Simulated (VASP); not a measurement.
# Sn (Fd-3m) in VASP: further runs, part 2 of 2

VASP 6.6.1. Earlier steps stand in the parts before.

## 4. Single point, PBE

This run uses another cell than the first one, of 32.06 Å³/atom, 0.869 times its volume.

Input file INCAR:

```
PREC     = Accurate       # precision mode
ENCUT    = 500            # plane-wave cutoff, eV
EDIFF    = 1E-6           # SCF threshold, eV
ISMEAR   = 0              # smearing method
SIGMA    = 0.1            # smearing width, eV
LREAL    = F              # projectors in reciprocal space
LASPH    = T              # aspherical terms in the spheres
NELM     = 120            # most SCF steps
ALGO     = Normal         # electronic algorithm
ISIF     = 2              # what is computed and relaxed
LWAVE    = F              # write WAVECAR
LCHARG   = F              # write CHGCAR
GGA      = PE             # functional
NBANDS   = 21             # bands
GGA_COMPAT= F
```

Input file KPOINTS:

```
regular mesh
0
Gamma
  6 6 6
```

Input file POSCAR:

```
Sn
1.0
    0.0000000000      3.1769378464      3.1769378464
    3.1769378464      0.0000000000      3.1769378464
    3.1769378464      3.1769378464      0.0000000000
Sn
2
Direct
    0.2500000000      0.2500000000      0.2500000000
    0.0000000000      0.0000000000      0.0000000000
```

Potentials or basis: VASP PAW PBE potentials, release 64 (Sn_d).

Run with:

```sh
$ cat potpaw_PBE.64/Sn_d/POTCAR > POTCAR
$ mpirun -np 1 vasp_std > vasp.out
```

OUTCAR:

```text
PREC = Accurate
   ENCUT = 500
   EDIFF = 1E-6
   ISMEAR = 0
   LREAL = F
   LASPH = T
   NELM = 120
   ISIF = 2
   GGA = PE

 ion  position               nearest neighbor table
   1  0.250  0.250  0.250-   2 2.75   2 2.75   2 2.75   2 2.75
   2  0.000  0.000  0.000-   1 2.75   1 2.75   1 2.75   1 2.75

  LATTYP: Found a face centered cubic cell.
 ALAT       =     6.3538756928

  Lattice vectors:

 A1 = (   0.0000000000,   3.1769378464,   3.1769378464)
 A2 = (   3.1769378464,   0.0000000000,   3.1769378464)
 A3 = (   3.1769378464,   3.1769378464,   0.0000000000)

Analysis of symmetry for initial positions (statically):
=====================================================================
 Subroutine PRICEL returns:
 Original cell was already a primitive cell.

 Routine SETGRP: Setting up the symmetry group for a
 face centered cubic supercell.

 Subroutine GETGRP returns: Found 48 space group operations
 (whereof 24 operations were pure point group operations)
 out of a pool of 48 trial point group operations.

The static configuration has the point symmetry T_d .
 The point group associated with its full space group is O_h .

Analysis of symmetry for dynamics (positions and initial velocities):
=====================================================================
 Subroutine PRICEL returns:
 Original cell was already a primitive cell.

 Routine SETGRP: Setting up the symmetry group for a
 face centered cubic supercell.

 Subroutine GETGRP returns: Found 48 space group operations
 (whereof 24 operations were pure point group operations)
 out of a pool of 48 trial point group operations.

The dynamic configuration has the point symmetry T_d .
 The point group associated with its full space group is O_h .

 Subroutine INISYM returns: Found 48 space group operations
 (whereof 24 operations are pure point group operations),
 and found     1 'primitive' translations

----------------------------------------------------------------------------------------

                                     Primitive cell

  volume of cell :      64.1292

  direct lattice vectors                    reciprocal lattice vectors
     0.000000000  3.176937846  3.176937846    -0.157384256  0.157384256  0.157384256
     3.176937846  0.000000000  3.176937846     0.157384256 -0.157384256  0.157384256
     3.176937846  3.176937846  0.000000000     0.157384256  0.157384256 -0.157384256

  length of vectors
     4.492868589  4.492868589  4.492868589     0.272597528  0.272597528  0.272597528

  position of ions in fractional coordinates (direct lattice)
     0.250000000  0.250000000  0.250000000
     0.000000000  0.000000000  0.000000000

  ion indices of the primitive-cell ions
   primitive index   ion index
                 1           1
                 2           2

----------------------------------------------------------------------------------------

 KPOINTS: regular mesh

Automatic generation of k-mesh.
 Grid dimensions read from file:
 generate k-points for:    6    6    6

 Generating k-lattice:

  Cartesian coordinates                     Fractional coordinates (reciprocal lattice)
    -0.026230709  0.026230709  0.026230709     0.166666667  0.000000000  0.000000000
     0.026230709 -0.026230709  0.026230709     0.000000000  0.166666667  0.000000000
     0.026230709  0.026230709 -0.026230709     0.000000000  0.000000000  0.166666667

  Length of vectors
     0.045432921  0.045432921  0.045432921

  Shift w.r.t. Gamma in fractional coordinates (k-lattice)
     0.000000000  0.000000000  0.000000000

 Subroutine IBZKPT returns following result:
 ===========================================

 Found     16 irreducible k-points:

 Following reciprocal coordinates:
            Coordinates               Weight
  0.000000  0.000000  0.000000      1.000000
  0.166667  0.000000  0.000000      8.000000
  0.333333  0.000000  0.000000      8.000000
  0.500000  0.000000  0.000000      4.000000
  0.166667  0.166667  0.000000      6.000000
  0.333333  0.166667  0.000000     24.000000
[... 8 lines left out ...]
 -0.333333  0.333333  0.166667     24.000000
 -0.333333  0.500000  0.166667     12.000000
   k-points           NKPTS =     16   k-points in BZ     NKDIM =     16   number of bands    NBANDS=     21
   number of dos      NEDOS =    301   number of ions     NIONS =      2
   total plane-waves  NPLWV =  46656
   dimension x,y,z NGX =    36 NGY =   36 NGZ =   36
   dimension x,y,z NGXF=    72 NGYF=   72 NGZF=   72
   ions per type =               2
   NGX,Y,Z   is equivalent  to a cutoff of  13.32, 13.32, 13.32 a.u.
   NGXF,Y,Z  is equivalent  to a cutoff of  26.64, 26.64, 26.64 a.u.
 SYSTEM =  unknown system
   PREC   = accura    normal or accurate (medium, high low for compatibility)
   ISTART =      0    job   : 0-new  1-cont  2-samecut
   ICHARG =      2    charge: 1-file 2-atom 10-const
   ISPIN  =      1    spin polarized calculation?
   LNONCOLLINEAR =      F non collinear calculations
   LSORBIT =      F    spin-orbit coupling
   LASPH  =      T    aspherical Exc in radial PAW
   ENCUT  =  500.0 eV  36.75 Ry    6.06 a.u.   8.19  8.19  8.19*2*pi/ulx,y,z
   NELM   =    120;   NELMIN=  2; NELMDL= -5     # of ELM steps
   EDIFF  = 0.1E-05   stopping-criterion for ELM
   LREAL  =      F    real-space projection
   EDIFFG = 0.1E-04   stopping-criterion for IOM
   NSW    =      0    number of steps for IOM
   IBRION =     -1    ionic relax: 0-MD 1-quasi-New 2-CG
   NFREE  =      0    steps in history (QN), initial steepest desc. (CG)
   ISIF   =      2    stress and relaxation
   ISYM   =      2    0-nonsym 1-usesym 2-fastsym
   POTIM  = 0.5000    time-step for ionic-motion
   TEBEG  =    0.0;   TEEND  =   0.0 temperature during run
   PSTRESS=    0.0 pullay stress
   NELECT =      28.0000    total number of electrons
   NUPDOWN=      -1.0000    fix difference up-down
   EMIN   =  10.00;   EMAX   =-10.00  energy-range for DOS
   EFERMI =   0.00;   METHOD = LEGACY
   ISMEAR =     0;   SIGMA  =   0.10  broadening in eV -4-tet -1-fermi 0-gaus
   EFERMI_NEDOS =   21; number of points for ismear=-14 and -15
   IALGO  =     38    algorithm
   IMIX   =      4    mixing-type and parameters
     AMIX     =   0.40;   BMIX     =  1.00
     AMIX_MAG =   1.60;   BMIX_MAG =  1.00
  volume/ion in A,a.u.               =      32.06       216.38
  Fermi-wavevector in a.u.,A,eV,Ry     =   1.241963  2.346970 20.986620  1.542473
  Thomas-Fermi vector in A             =   2.376338
   LORBIT       =      0    0 simple, 1 ext, 2 COOP (PROOUT), +10 PAW based schemes
   GGA     = PE    functional components
   LHFCALC =     F    Hartree Fock is set to
   AEXX    =    0.0000 exact exchange contribution
   IVDW    =     0    specifies the selected vdW correction
   LEPSILON=     F    determine dielectric tensor
   LRPA    =     F    only Hartree local field effects (RPA)
 non-spin polarized calculation
 Gauss-broadening in eV      SIGMA  =   0.10
  energy-cutoff  :      500.00
  volume of cell :       64.13
 maximum number of plane-waves:      1660
 NGX is ok and might be reduce to    36
   NGX = 17   NGY = 17   NGZ = 17

 number of electron      28.0000003 magnetization

 Free energy of the ion-electron system (eV)
  ---------------------------------------------------
  ext. energy  EPLUGINS =         0.00000000
  ---------------------------------------------------
  free energy    TOTEN  =        -7.47590093 eV

  energy without entropy =       -7.47438808  energy(sigma->0) =       -7.47514451

 E-fermi :   6.4138     XC(G=0):  -9.1512

 val. band max:        6.1616641266   @ k =   0.0000   0.0000   0.0000
 cond. band min:       6.4338924531   @ k =   0.0000   0.0000   0.0000
 fundamental gap:      0.2722283265
 Fermi energy:         6.4137816408

 k-point     1 :       0.0000    0.0000    0.0000
  band No.  band energies     occupation
      1     -15.4754      2.00000
      2     -15.4754      2.00000
      3     -15.4754      2.00000
      4     -15.4068      2.00000
      5     -15.4068      2.00000
      6     -15.0417      2.00000
[... 13 lines left out ...]
     20      14.4588      0.00000
     21      14.4588      0.00000
[... 337 lines left out ...]
 k-point    16 :      -0.3333    0.5000    0.1667
  band No.  band energies     occupation
      1     -15.5522      2.00000
      2     -15.5522      2.00000
      3     -15.3319      2.00000
      4     -15.3319      2.00000
      5     -15.2188      2.00000
      6     -15.2188      2.00000
[... 13 lines left out ...]
     20      15.8048      0.00000
     21      16.8940      0.00000

------------------------ aborting loop because EDIFF is reached ----------------------------------------

  FORCE on cell =-STRESS in cart. coord.  units (eV):
  Direction    XX          YY          ZZ          XY          YZ          ZX
  --------------------------------------------------------------------------------------
  -------------------------------------------------------------------------------------
  Total        2.8006154      2.8006154      2.8006154      0.0000000      0.0000000     -0.0000000
  in kB       69.9693615     69.9693615     69.9693615      0.0000000      0.0000000     -0.0000000
  external PRESSURE =      69.9693615 kB  Pullay stress =       0.0000000 kB

 VOLUME and BASIS-vectors are now :
 -----------------------------------------------------------------------------
  energy-cutoff  :      500.00
  volume of cell :       64.13
      direct lattice vectors                 reciprocal lattice vectors
     0.000000000  3.176937846  3.176937846    -0.157384256  0.157384256  0.157384256
     3.176937846  0.000000000  3.176937846     0.157384256 -0.157384256  0.157384256
     3.176937846  3.176937846  0.000000000     0.157384256  0.157384256 -0.157384256

 POSITION                                       TOTAL-FORCE (eV/Angst)
 -----------------------------------------------------------------------------------
      1.58847      1.58847      1.58847        -0.000000      0.000000     -0.000000
      0.00000      0.00000      0.00000         0.000000     -0.000000      0.000000
 -----------------------------------------------------------------------------------
    total drift:                                0.000000      0.000000      0.000000

  FREE ENERGIE OF THE ION-ELECTRON SYSTEM (eV)
  ---------------------------------------------------
  free  energy   TOTEN  =        -7.4759009304 eV

  energy  without entropy=       -7.4743880826  energy(sigma->0) =       -7.47514451
```

Run time: 30 s. Hardware: 1 thread of Intel Xeon Platinum 8375C at 2.90GHz (Ice Lake), shared host; peak memory 0.2 GiB.

Results:

* Free energy: -7.4759 eV
* Pressure: 7.0 GPa
* Band gap on the k mesh: zero (filled and empty bands touch)

Caveat: spin-orbit coupling is left out, which moves the levels of the heavy elements.
